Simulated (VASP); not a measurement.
## Zn: single point with PBE

Crystal: Zn.

```
CELL_PARAMETERS angstrom
1.43527 2.48596 0.00000
-1.43527 2.48596 0.00000
0.00000 0.00000 4.48719
ATOMIC_POSITIONS crystal
Zn 0.33333 0.33334 0.25000
Zn 0.66666 0.66667 0.75000
```

```
Program                : VASP 6.6.1
Task                   : single point
Functional             : PBE
Potentials or basis    : VASP PAW PBE potentials, release 64 (Zn)
Cutoff                 : 500 eV
k mesh                 : 13 × 13 × 8
Occupations            : fermi-dirac, width 0.1 eV
Spin                   : no spin polarisation
Dipole correction      : no
Further INCAR settings : ALGO = Normal; EDIFF = 1e-06; NBANDS = 19
```

The pressure is -3.6 GPa. The band gap on the k mesh is zero (bands 12 and 13 overlap by 2.88 eV).

Stress tensor (GPa, compression positive):
```
-3.63  0.00  0.00
 0.00 -3.63  0.00
 0.00  0.00 -3.42
```

Levels at points of the mesh, in eV from the Fermi level:
| k point | band 8 | band 9 | band 10 | band 11 | band 12 | band 13 | band 14 | band 15 | band 16 | band 17 |
| --- | --- | --- | --- | --- | --- | --- | --- | --- | --- | --- |
| (0.00, 0.00, 0.00) | -7.47 | -7.47 | -7.08 | -7.08 | -2.54 | -1.03 | 13.44 | 13.44 | 15.49 | 15.49 |
| (0.00, 0.00, 0.50) | -7.39 | -7.18 | -7.18 | -7.18 | -7.18 | 7.87 | 7.87 | 15.07 | 15.07 | 15.07 |

Wall time 81 s on 1 thread of Intel Xeon 8481C (shared host), peak memory 0.24 GiB.

Caveat: the cell stands under tension.
